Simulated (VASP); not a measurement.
Wanted: the native input for a VASP 6.6.1 run.

* Task: single point
* Functional: PBE
* Potentials or basis: VASP PAW PBE potentials, release 64 (Nb_sv, P)
* Cutoff: 500 eV
* k mesh: 10 × 10 × 8
* Occupations: gaussian, width 0.05 eV
* Spin: no spin polarisation
* Dipole correction: no
* Further INCAR settings: ALGO = Normal; EDIFF = 1e-06; NBANDS = 26

The structure of NbP lies in POSCAR:

```
NbP
1.0
    3.3162886790      0.0000000000      0.0000000000
   -1.6581443395      2.8719902423      0.0000000000
    0.0000000000      0.0000000000      6.7163979592
Nb P
2 2
Direct
    0.0000000000      0.0000000000      0.0000000000
    0.0000000000      0.0000000000      0.5119111465
    0.3333333333      0.6666666667      0.2500000000
    0.6666666667      0.3333333333      0.7500000000
```

This cell differs from its parent crystal: atom 2 (Nb) moved 0.08 Å along z.

One way to write it, as run:

INCAR

```
ALGO = Normal
EDIFF = 1E-6
ENCUT = 500
GGA = PE
GGA_COMPAT = F
ISIF = 2
ISMEAR = 0
LASPH = T
LCHARG = F
LREAL = F
LWAVE = F
NBANDS = 26
NELM = 120
PREC = Accurate
SIGMA = 0.05
```

KPOINTS

```
k-points
0
Gamma
  10 10 8
```

Potentials or basis: VASP PAW PBE potentials, release 64 (Nb_sv, P).

Command:

```sh
$ cat potpaw_PBE.64/Nb_sv/POTCAR potpaw_PBE.64/P/POTCAR > POTCAR
$ mpirun -np 1 vasp_std > vasp.out
```

It gave:

```json
{
  "Pressure": "0.0 GPa",
  "Largest force": "1.183 eV/Å",
  "Band gap on the k mesh": "zero (bands 18 and 19 overlap by 0.58 eV)"
}
```

Caveat: the cell differs from its parent crystal (atom 2 (Nb) moved 0.08 Å along z); forces of over 1 eV/Å act on the atoms, so gaps and moduli don't describe the material at rest.

Run time: 3.3 min on 1 thread of Intel Xeon 8259CL, on a shared host, peak memory 0.26 GiB.
